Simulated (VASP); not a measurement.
Input of a VASP 6.6.1 run:

The input INCAR:

```
SYSTEM = ZnSe
PREC = Accurate ; ENCUT = 400
EDIFF = 1E-6 ; ISMEAR = 0
SIGMA = 0.05 ; LREAL = .FALSE.
LASPH = .TRUE. ; NELM = 120
ALGO = Normal ; ISIF = 2
LWAVE = .FALSE. ; LCHARG = .FALSE.
LDIPOL = .TRUE. ; IDIPOL = 3
DIPOL = 0.5 0.5 0.239 ; GGA = PE
IVDW = 12 ; NBANDS = 16
GGA_COMPAT = .FALSE. ; NELMDL = -8
```

File KPOINTS:

```
Automatic mesh
0
G
  9 9 1
  0 0 0
```

Contents of POSCAR:

```
ZnSe
1.0
    4.0653986973      0.0000000000      0.0000000000
   -2.0326993487      3.5207385483      0.0000000000
    0.0000000000      0.0000000000     17.2562477320
Zn Se
1 1
Direct
    0.3333333333      0.6666666667      0.2466496656
    0.6666666667      0.3333333333      0.2318001029
```

Potentials or basis: VASP PAW PBE potentials, release 64 (Zn, Se).

The run is started by

```console
$ cat potpaw_PBE.64/Zn/POTCAR potpaw_PBE.64/Se/POTCAR > POTCAR
$ mpirun -np 1 vasp_std > vasp.out
```

(1) Predict the band gap on the k mesh.

(2) What does it give for the dispersion energy per atom?

(3) What does it give for the largest force?

Answers

(1) 1.88 eV.

(2) -0.136 eV.

(3) 0.007 eV/Å.

The PBE+D3(BJ) single point behind this (2 atoms in its input) took 60 s (wall time) on one MPI rank of Intel Xeon 8481C. The host was shared with other jobs, which can slow a run.
